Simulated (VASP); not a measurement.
A run of VASP 6.6.1:

The input INCAR:

```
SYSTEM = Zn3CdTe4
PREC = Accurate ; ENCUT = 520
EDIFF = 1E-7 ; ISMEAR = 0
SIGMA = 0.1 ; LREAL = .FALSE.
LASPH = .TRUE. ; NELM = 100
ALGO = Normal ; ISIF = 2
LWAVE = .FALSE. ; LCHARG = .FALSE.
GGA = PE ; NBANDS = 46
```

The input KPOINTS:

```
Automatic mesh
0
G
  4 2 2
  0 0 0
```

File POSCAR:

```
Zn3CdTe4
1.0
   -4.4380679000      0.0000000000      0.0000000000
    0.0000000000      0.0000000000     -6.2937749000
    0.0000000000     -8.8985008000      0.0000000000
Zn Cd Te
3 1 4
Direct
    0.0000000000      0.9996970000      0.2418090000
    0.5000000000      0.4991110000      0.0000000000
    0.0000000000      0.9996970000      0.7581910000
    0.5000000000      0.4991970000      0.5000000000
    0.5000000000      0.2405220000      0.2380190000
    0.0000000000      0.7424330000      0.0000000000
    0.5000000000      0.2405220000      0.7619810000
    0.0000000000      0.7788210000      0.5000000000
```

Potentials or basis: VASP PAW PBE potentials, release 64 (Zn, Cd, Te).

Launch:

```console
$ cat potpaw_PBE.64/Zn/POTCAR potpaw_PBE.64/Cd/POTCAR potpaw_PBE.64/Te/POTCAR > POTCAR
$ mpirun -np 1 vasp_std > vasp.out
```

Hardware: 1 thread of AMD EPYC 9R45 96-Core Processor (Zen 5), on a shared host.

Estimate the wall time of this run.

Run time: 95 s on 1 thread of AMD EPYC 9R45 96-Core Processor (Zen 5), with other jobs on the host, peak memory 0.38 GiB. Counts: scf iterations 17, k points 12.
